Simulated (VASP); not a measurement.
# CoSi (P2_13) in VASP: notebook, part 3 of 3

VASP 6.6.1. The steps go on from the part before.

## (6) Single point, r2SCAN (11.16 Å³/atom)

This run uses another cell than the first one, of 11.16 Å³/atom.

POSCAR reads:

```
CoSi
1.0
    4.4690221396      0.0000000000      0.0000000000
    0.0000000000      4.4690221396      0.0000000000
    0.0000000000      0.0000000000      4.4690221396
Co Si
4 4
Direct
    0.1430001104      0.1430001104      0.1430001104
    0.3569998896      0.8569998896      0.6430001104
    0.6430001104      0.3569998896      0.8569998896
    0.8569998896      0.6430001104      0.3569998896
    0.8427470997      0.8427470997      0.8427470997
    0.6572529003      0.1572529003      0.3427470997
    0.3427470997      0.6572529003      0.1572529003
    0.1572529003      0.3427470997      0.6572529003
```

INCAR.step1 reads:

```
SYSTEM = CoSi
  PREC = Accurate
  ENCUT = 520
  ISMEAR = 0
  SIGMA = 0.1
  LREAL = .False.
  LASPH = .True.
  NELM = 100
  NBANDS = 36
  GGA = PE
  ALGO = Normal
  EDIFF = 1E-4
  LWAVE = .True.
  LCHARG = .False.
```

INCAR.step2 reads:

```
SYSTEM = CoSi
  PREC = Accurate
  ENCUT = 520
  EDIFF = 1E-6
  ISMEAR = 0
  SIGMA = 0.1
  LREAL = .False.
  LASPH = .True.
  NELM = 100
  ALGO = Normal
  ISIF = 2
  LWAVE = .False.
  LCHARG = .True.
  METAGGA = R2SCAN
  LMIXTAU = .True.
  LELF = .True.
  LVHAR = .True.
  NBANDS = 36
  ISTART = 1
```

KPOINTS reads:

```
Automatic mesh
0
Gamma
  8 8 8
  0 0 0
```

Potentials or basis: VASP PAW PBE potentials, release 64 (Co, Si).

Started as:

```bash
$ cat potpaw_PBE.64/Co/POTCAR potpaw_PBE.64/Si/POTCAR > POTCAR
$ cp INCAR.step1 INCAR
$ mpirun -np 1 vasp_std > vasp.out
$ cp INCAR.step2 INCAR
$ mpirun -np 1 vasp_std > vasp.out
```

OUTCAR:

```text
SYSTEM = CoSi
   PREC = Accurate
   ENCUT = 520
   EDIFF = 1E-6
   ISMEAR = 0
   LREAL = .False.
   LASPH = .True.
   NELM = 100
   ISIF = 2
   METAGGA = R2SCAN
   ISTART = 1

 ion  position               nearest neighbor table
   1  0.143  0.143  0.143-   5 2.32   6 2.35   7 2.35   8 2.35   7 2.47   8 2.47   6 2.47   2 2.75
                             3 2.75   2 2.75   3 2.75   4 2.75   4 2.75
   2  0.357  0.857  0.643-   6 2.32   5 2.35   7 2.35   8 2.35   7 2.47   8 2.47   5 2.47   1 2.75
                             1 2.75   4 2.75   4 2.75   3 2.75   3 2.75
   3  0.643  0.357  0.857-   7 2.32   6 2.35   5 2.35   8 2.35   8 2.47   6 2.47   5 2.47   4 2.75
                             1 2.75   4 2.75   1 2.75   2 2.75   2 2.75
   4  0.857  0.643  0.357-   8 2.32   6 2.35   7 2.35   5 2.35   6 2.47   5 2.47   7 2.47   3 2.75
                             2 2.75   2 2.75   3 2.75   1 2.75   1 2.75
   5  0.843  0.843  0.843-   1 2.32   2 2.35   3 2.35   4 2.35   3 2.47   4 2.47   2 2.47   6 2.77
                             7 2.77   8 2.77   6 2.77   8 2.77   7 2.77
   6  0.657  0.157  0.343-   2 2.32   1 2.35   3 2.35   4 2.35   3 2.47   4 2.47   1 2.47   8 2.77
                             5 2.77   5 2.77   7 2.77   7 2.77   8 2.77
   7  0.343  0.657  0.157-   3 2.32   2 2.35   1 2.35   4 2.35   4 2.47   2 2.47   1 2.47   8 2.77
                             5 2.77   8 2.77   6 2.77   6 2.77   5 2.77
   8  0.157  0.343  0.657-   4 2.32   2 2.35   3 2.35   1 2.35   2 2.47   1 2.47   3 2.47   7 2.77
                             5 2.77   7 2.77   5 2.77   6 2.77   6 2.77

  LATTYP: Found a simple cubic cell.
 ALAT       =     4.4690221396

  Lattice vectors:

 A1 = (   4.4690221396,   0.0000000000,   0.0000000000)
 A2 = (   0.0000000000,   4.4690221396,   0.0000000000)
 A3 = (   0.0000000000,   0.0000000000,   4.4690221396)

Analysis of symmetry for initial positions (statically):
=====================================================================
 Subroutine PRICEL returns:
 Original cell was already a primitive cell.

 Routine SETGRP: Setting up the symmetry group for a
 simple cubic supercell.

 Subroutine GETGRP returns: Found 12 space group operations
 (whereof  3 operations were pure point group operations)
 out of a pool of 48 trial point group operations.

The static configuration has the point symmetry C_3 .
 The point group associated with its full space group is T   .

Analysis of symmetry for dynamics (positions and initial velocities):
=====================================================================
 Subroutine PRICEL returns:
 Original cell was already a primitive cell.

 Routine SETGRP: Setting up the symmetry group for a
 simple cubic supercell.

 Subroutine GETGRP returns: Found 12 space group operations
 (whereof  3 operations were pure point group operations)
 out of a pool of 48 trial point group operations.

The dynamic configuration has the point symmetry C_3 .
 The point group associated with its full space group is T   .

 Subroutine INISYM returns: Found 12 space group operations
 (whereof  3 operations are pure point group operations),
 and found     1 'primitive' translations

----------------------------------------------------------------------------------------

                                     Primitive cell

  volume of cell :      89.2560

  direct lattice vectors                    reciprocal lattice vectors
[... 57 lines left out ...]
  0.125000  0.000000  0.000000      6.000000
  0.250000  0.000000  0.000000      6.000000
  0.375000  0.000000  0.000000      6.000000
  0.500000  0.000000  0.000000      3.000000
  0.125000  0.125000  0.000000     12.000000
[... 16 lines left out ...]
  0.250000  0.125000  0.125000     24.000000
  0.375000  0.125000  0.125000     24.000000
 [... further k-points ...]
   k-points           NKPTS =     45   k-points in BZ     NKDIM =     45   number of bands    NBANDS=     36
   number of dos      NEDOS =    301   number of ions     NIONS =      8
   total plane-waves  NPLWV =  46656
   dimension x,y,z NGX =    36 NGY =   36 NGZ =   36
   dimension x,y,z NGXF=    72 NGYF=   72 NGZF=   72
   ions per type =               4   4
   NGX,Y,Z   is equivalent  to a cutoff of  13.39, 13.39, 13.39 a.u.
   NGXF,Y,Z  is equivalent  to a cutoff of  26.78, 26.78, 26.78 a.u.
 SYSTEM =  CoSi
   PREC   = accura    normal or accurate (medium, high low for compatibility)
   ISTART =      1    job   : 0-new  1-cont  2-samecut
   ICHARG =      0    charge: 1-file 2-atom 10-const
   ISPIN  =      1    spin polarized calculation?
   LNONCOLLINEAR =      F non collinear calculations
   LSORBIT =      F    spin-orbit coupling
   LASPH  =      T    aspherical Exc in radial PAW
   ENCUT  =  520.0 eV  38.22 Ry    6.18 a.u.   8.31  8.31  8.31*2*pi/ulx,y,z
   NELM   =    100;   NELMIN=  2; NELMDL=  0     # of ELM steps
   EDIFF  = 0.1E-05   stopping-criterion for ELM
   LREAL  =      F    real-space projection
[... 7 lines left out ...]
   TEBEG  =    0.0;   TEEND  =   0.0 temperature during run
   PSTRESS=    0.0 pullay stress
   NELECT =      52.0000    total number of electrons
   NUPDOWN=      -1.0000    fix difference up-down
   EMIN   =  10.00;   EMAX   =-10.00  energy-range for DOS
   EFERMI =   0.00;   METHOD = LEGACY
   ISMEAR =     0;   SIGMA  =   0.10  broadening in eV -4-tet -1-fermi 0-gaus
   EFERMI_NEDOS =   21; number of points for ismear=-14 and -15
   IALGO  =     38    algorithm
   IMIX   =      4    mixing-type and parameters
     AMIX     =   0.40;   BMIX     =  1.00
     AMIX_MAG =   1.60;   BMIX_MAG =  1.00
  volume/ion in A,a.u.               =      11.16        75.29
  Fermi-wavevector in a.u.,A,eV,Ry     =   1.367299  2.583820 25.436174  1.869506
  Thomas-Fermi vector in A             =   2.493364
   LORBIT       =      0    0 simple, 1 ext, 2 COOP (PROOUT), +10 PAW based schemes
   METAGGA = R2SCAN    functional components
   LHFCALC =     F    Hartree Fock is set to
   AEXX    =    0.0000 exact exchange contribution
   IVDW    =     0    specifies the selected vdW correction
   LEPSILON=     F    determine dielectric tensor
   LRPA    =     F    only Hartree local field effects (RPA)
 non-spin polarized calculation
 Gauss-broadening in eV      SIGMA  =   0.10
  energy-cutoff  :      520.00
  volume of cell :       89.26
 maximum number of plane-waves:      2469
 NGX is ok and might be reduce to    36
   NGX = 17   NGY = 17   NGZ = 17

 number of electron      52.0000009 magnetization

 Free energy of the ion-electron system (eV)
  ---------------------------------------------------
  ext. energy  EPLUGINS =         0.00000000
  ---------------------------------------------------
  free energy    TOTEN  =       -91.76212526 eV

  energy without entropy =      -91.75548067  energy(sigma->0) =      -91.75880297

 E-fermi :  11.6655     XC(G=0): -13.7569

 val. band max:       11.6566411883   @ k =   0.5000   0.5000   0.3750
 cond. band min:      11.7918780206   @ k =   0.5000   0.3750   0.3750
 fundamental gap:      0.1352368323
 Fermi energy:        11.6654768466

 k-point     1 :       0.0000    0.0000    0.0000
  band No.  band energies     occupation
      1      -2.5628      2.00000
      2       3.1683      2.00000
      3       3.1683      2.00000
      4       3.1683      2.00000
      5       5.9454      2.00000
      6       5.9454      2.00000
[... 925 lines left out ...]
     35      16.6476      0.00000
     36      17.4798      0.00000

 [... further k-points ...]

------------------------ aborting loop because EDIFF is reached ----------------------------------------

  FORCE on cell =-STRESS in cart. coord.  units (eV):
  Direction    XX          YY          ZZ          XY          YZ          ZX
  --------------------------------------------------------------------------------------
  -------------------------------------------------------------------------------------
  Total       -6.8831187     -6.8831187     -6.8831187      0.0000000      0.0000000      0.0000000
  in kB     -123.5544309   -123.5544309   -123.5544309      0.0000000      0.0000000      0.0000000
  external PRESSURE =    -123.5544309 kB  Pullay stress =       0.0000000 kB

 VOLUME and BASIS-vectors are now :
 -----------------------------------------------------------------------------
  energy-cutoff  :      520.00
  volume of cell :       89.26
      direct lattice vectors                 reciprocal lattice vectors
     4.469022140  0.000000000  0.000000000     0.223762597  0.000000000  0.000000000
     0.000000000  4.469022140  0.000000000     0.000000000  0.223762597  0.000000000
     0.000000000  0.000000000  4.469022140     0.000000000  0.000000000  0.223762597

 POSITION                                       TOTAL-FORCE (eV/Angst)
 -----------------------------------------------------------------------------------
      0.63907      0.63907      0.63907         0.005858      0.005858      0.005858
      1.59544      3.82995      2.87358        -0.005858     -0.005858      0.005858
      2.87358      1.59544      3.82995         0.005858     -0.005858     -0.005858
      3.82995      2.87358      1.59544        -0.005858      0.005858     -0.005858
      3.76626      3.76626      3.76626        -0.004583     -0.004583     -0.004583
      2.93728      0.70277      1.53174         0.004583      0.004583     -0.004583
      1.53174      2.93728      0.70277        -0.004583      0.004583      0.004583
      0.70277      1.53174      2.93728         0.004583     -0.004583      0.004583
 -----------------------------------------------------------------------------------
    total drift:                               -0.000000      0.000000      0.000000

  FREE ENERGIE OF THE ION-ELECTRON SYSTEM (eV)
  ---------------------------------------------------
  free  energy   TOTEN  =       -91.7621252644 eV

  energy  without entropy=      -91.7554806750  energy(sigma->0) =      -91.75880297
```

Run time: 7.8 min. Hardware: 1 thread of Intel Xeon Platinum 8259CL at 2.50GHz (Skylake/Cascade Lake), shared host; peak memory 0.29 GiB.

What came out:

```
Free energy            : -91.7621 eV
Pressure               : -12.4 GPa
Largest force          : 0.010 eV/Å
Band gap on the k mesh : zero (bands 26 and 27 overlap by 0.18 eV)
```

Forces in eV/Å, atoms in the order of the input:
```
Co   0.006  0.006  0.006
Co  -0.006 -0.006  0.006
Co   0.006 -0.006 -0.006
Co  -0.006  0.006 -0.006
Si  -0.005 -0.005 -0.005
Si   0.005  0.005 -0.005
Si  -0.005  0.005  0.005
Si   0.005 -0.005  0.005
```

Caveat: the cell stands under tension; the PAW data sets were made with another functional, which shifts forces and pressure a little; the run has no spin polarisation. Spin polarisation is off, so any magnetic state and its effect on volume and gap are missing.

## (7) The runs side by side

```csv
cell,gap on the mesh (eV),pressure (GPa),largest force (eV/Å)
"a = 4.339 Å, 8 atoms, atomic positions A",none,8.2,0.01
"a = 4.383 Å, 8 atoms, atomic positions B",none,0.1,-
"a = 4.426 Å, 8 atoms, atomic positions C",none,-6.7,0.01
"a = 4.469 Å, 8 atoms, atomic positions D",none,-12.4,0.01
```

Alike in all rows: task single point; level r2SCAN; potentials or basis VASP PAW PBE potentials, release 64 (Co, Si); no spin polarisation; k mesh 8 × 8 × 8; cutoff (eV) 520; smearing gaussian 0.1 eV.

Caveats: the PAW data sets were made with another functional, which shifts forces and pressure a little; the run has no spin polarisation; the cell stands under tension (at least some runs); the cell stands under pressure (at least some runs).

Absolute energies hang on the potentials; compare differences alone.

The gap in the log of VASP goes by the Fermi energy; the results here count the filled bands.